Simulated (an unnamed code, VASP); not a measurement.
KRbF2 in VASP and in the unnamed code

Contents of INCAR:

```
  PREC = Accurate
  ENCUT = 520
  EDIFF = 1E-6
  ISMEAR = 0
  SIGMA = 0.01
  LREAL = False
  LASPH = True
  NELM = 100
  ALGO = Normal
  ISIF = 2
  LWAVE = False
  LCHARG = True
  GGA = PE
  LELF = True
  LVHAR = True
  NBANDS = 24
```

The input KPOINTS:

```
regular mesh
0
Gamma
  6 6 6
```

File POSCAR:

```
KRbF2
1.0
    1.9319927524      1.1154365357      6.3250400370
   -1.9319927524      1.1154365357      6.3250400370
    0.0000000000     -2.2308730714      6.3250400370
K Rb F
1 1 2
Direct
    1.0000000000      0.0000000000      0.0000000000
    0.5000000000      0.5000000000      0.5000000000
    0.2543184339      0.2543184339      0.2543184339
    0.7456815661      0.7456815661      0.7456815661
```

Input for the unnamed code:

```yaml
crystal:
  lattice:
    - [1.9319927524, 1.1154365357, 6.325040037]
    - [-1.9319927524, 1.1154365357, 6.325040037]
    - [0.0, -2.2308730714, 6.325040037]
  atoms:
    - { symbol: K, position: [1.0, 0.0, 0.0] }
    - { symbol: Rb, position: [0.5, 0.5, 0.5] }
    - { symbol: F, position: [0.2543184339, 0.2543184339, 0.2543184339] }
    - { symbol: F, position: [0.7456815661, 0.7456815661, 0.7456815661] }
kpoints:
  mp_grid: { grid: [6, 6, 6] }
hamiltonian:
  xc: pbe
scf:
  occupations: { method: fixed }
  n_extra_bands: 5
output:
  forces: true
  stress: true
  eigenvalues: true
```

Alike in both runs: task single point; functional PBE; k mesh 6 × 6 × 6; no spin polarisation.

|  | VASP | unnamed code |
| --- | --- | --- |
| version | VASP 6.6.1 | unnamed code |
| potentials or method | VASP PAW PBE potentials, release 64 (K_sv, Rb_sv, F) | plane waves, PAW |
| plane-wave cutoff (eV) | 520 | 420 |
| occupations | gaussian, width 0.01 eV | fixed |
| valence electrons in the cell | 32 | 32 |

|  | VASP | unnamed code | unnamed code less VASP |
| --- | --- | --- | --- |
| gap on the k mesh at the Fermi level (eV) | 6.01 | 6.02 | +0.015 |
| pressure (GPa) | 1.9 | 1.9 | -0.02 |
| rms of the force components (eV/Å) | 0.011 | 0.013 | +0.0016 |

Atom by atom the forces differ by 0.002 eV/Å (rms over components).

How long it took:

- unnamed code: 1.6 s of wall time on 2 threads of an Arm Neoverse V1, started by `dft run input.yaml --threads 2 --pin off --max-ram 2764MiB --backend cpu --events-out ev --progress --plain --runs-dir out`.

Each run was timed once on a shared host, so it is rough. A run may also have computed things that aren't shown. The unnamed code was a development build. These times show the scale of the cost.
